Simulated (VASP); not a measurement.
Input of a VASP 6.6.1 run:

INCAR

```
SYSTEM = Sc
ALGO = Normal
EDIFF = 1E-6
ENCUT = 520
GGA = PE
ISIF = 2
ISMEAR = -1
ISPIN = 2
LASPH = .TRUE.
LCHARG = .FALSE.
LMAXMIX = 4
LORBIT = 11
LREAL = .FALSE.
LWAVE = .FALSE.
MAGMOM = 1 1
NBANDS = 22
NELM = 150
PREC = Accurate
SIGMA = 0.05
```

The input KPOINTS:

```
k-points
0
G
  14 14 14
  0 0 0
```

The input POSCAR:

```
Sc
1.0
    0.0000000000      3.2436802261      3.2436802261
    3.2436802261      0.0000000000      3.2436802261
    3.2436802261      3.2436802261      0.0000000000
Sc
2
Direct
    0.1250000000      0.1250000000      0.1250000000
    0.8750000000      0.8750000000      0.8750000000
```

Potentials or basis: VASP PAW PBE potentials, release 64 (Sc_sv).

Command:

```bash
$ cat potpaw_PBE.64/Sc_sv/POTCAR > POTCAR
$ mpirun -np 1 vasp_std > vasp.out
```

(1) Predict the band gap on the k mesh.

(2) What does it give for the pressure?

Answers

(1) zero (filled and empty bands overlap).

(2) 0.0 GPa.

Timing: the PBE single point behind this (2 atoms in its input) needed 5.6 min of wall time on one MPI rank of Intel Xeon Platinum 8259CL (Skylake/Cascade Lake). The host was shared with other jobs.
